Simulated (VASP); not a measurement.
A run of VASP 6.6.1:

File INCAR:

```
SYSTEM = Hf4Si3O16
ALGO     = Normal         ! electronic algorithm
EDIFF    = 1E-6           ! SCF threshold, eV
ENCUT    = 520            ! plane-wave cutoff, eV
GGA      = PE             ! functional
GGA_COMPAT= .False.      
ISIF     = 2              ! what is computed and relaxed
ISMEAR   = -1             ! smearing method
LASPH    = .True.         ! aspherical terms in the spheres
LCHARG   = .False.        ! write CHGCAR
LREAL    = .False.        ! projectors in reciprocal space
LWAVE    = .False.        ! write WAVECAR
NBANDS   = 91             ! bands
NELECT   = 152.0        
NELM     = 120            ! most SCF steps
PREC     = Accurate       ! precision mode
SIGMA    = 0.01           ! smearing width, eV
```

Contents of KPOINTS:

```
k-points
0
Gamma
  1 1 1
  0 0 0
```

The input POSCAR:

```
Hf4Si3O16
1.0
    6.6465279200      0.0000000000      0.0000000000
    0.0000000000      6.6465279200      0.0000000000
    0.0000000000      0.0000000000      6.0147349600
Hf Si O
4 3 16
Direct
    0.0031223821      0.0078644069      0.0295085322
    0.4791737939      0.4996180021      0.4062865640
    0.0464370275      0.5092567188      0.2014075446
    0.5042196528     -0.0021450297      0.7578865952
   -0.3372982145      0.4982127571      0.8657608414
    0.5057708386      0.0014046432      0.2557273114
    0.0054121491      0.0044739149      0.5166984116
    0.0070987440      0.8182923574      0.3451152900
    0.5393107564      0.2839803011      0.8505606704
    0.2073222315      0.5046517581      0.5099370164
    0.6976350744     -0.0066720550      0.0994427858
    0.3187073049      0.0074565248      0.0883204337
    0.7453490092      0.5036124184      0.6083912299
    0.0010473137      0.1897690065      0.3432493724
    0.5297958637      0.7094872777      0.8492171366
    0.3302039842      0.4845135744      0.1186393091
    0.8110843834     -0.0033564893      0.6748541751
    0.0145716683      0.7175009354      0.9410835286
    0.5119081784      0.1849237699      0.4286680988
   -0.0079504669      0.2929269272      0.9341021736
    0.4983755488      0.8163906126      0.4267937020
    0.2020871673      0.0092907155      0.6737645178
    0.7212934419      0.5068167983      0.1352756199
```

Potentials or basis: VASP PAW PBE potentials, release 64 (Hf_pv, Si, O).

Command:

```console
$ cat potpaw_PBE.64/Hf_pv/POTCAR potpaw_PBE.64/Si/POTCAR potpaw_PBE.64/O/POTCAR > POTCAR
$ mpirun -np 1 vasp_gam > vasp.out
```

Hardware: 1 thread of Intel Xeon 8481C (shared host).

Q: How long does it take, and how much memory?

A: Wall time 70 s on 1 thread of Intel Xeon 8481C, on a shared host, peak memory 0.32 GiB. Counts: scf iterations 15, k points 1.
